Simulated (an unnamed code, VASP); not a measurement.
**Si2Sn: VASP beside the unnamed code**

```
Si Sn
1.0
     3.25973   -1.90726    0.00000
     3.25973    1.90726    0.00000
    -0.06191    0.00000    5.02436
Si Sn
2 1
Cartesian
  4.3209 0.0000 2.0112
  2.1367 0.0000 3.0132
  0.0000 0.0000 0.0000
```

Change from the starting cell: the structure that the rattled cell fell into.

Alike in both runs: task relaxation of cell and atoms; functional PBE; k mesh 14 × 14 × 10; occupations gaussian, width 0.1 eV; no spin polarisation.

|  | VASP | unnamed code |
| --- | --- | --- |
| version | VASP 6.6.1 | unnamed code |
| potentials or method | VASP PAW PBE potentials, release 64 (Si, Sn_d) | scalar-relativistic, plane waves, PAW |
| plane-wave cutoff (eV) | 600 | 420 |
| valence electrons in the cell | 22 | 22 |

|  | VASP | unnamed code | unnamed code less VASP |
| --- | --- | --- | --- |
| gap on the k mesh at the Fermi level, each at its own relaxed structure (eV) | none | none | - |
| relaxed volume (Å³/atom) | 20.81 | 20.82 | +0.008 |
| relaxed length of the cell vector where the two differ most in proportion (Å) | 3.776 | 3.776 | +0.0007 |

A gap of «none» marks a metal or a gap that the smearing closes.

Time and hardware:

- unnamed code: 36 s of wall time on 1 thread of an AMD EPYC 9R45 (Zen 5), started by `dft run input.yaml --threads 1 --pin off --max-ram 2560MiB --backend cpu --events-out ev --progress --plain --runs-dir out`.

Each time is that of a single run on a shared host, so it is rough. The unnamed code's time covers its whole relaxation, of 4 steps. The unnamed code was a development build.
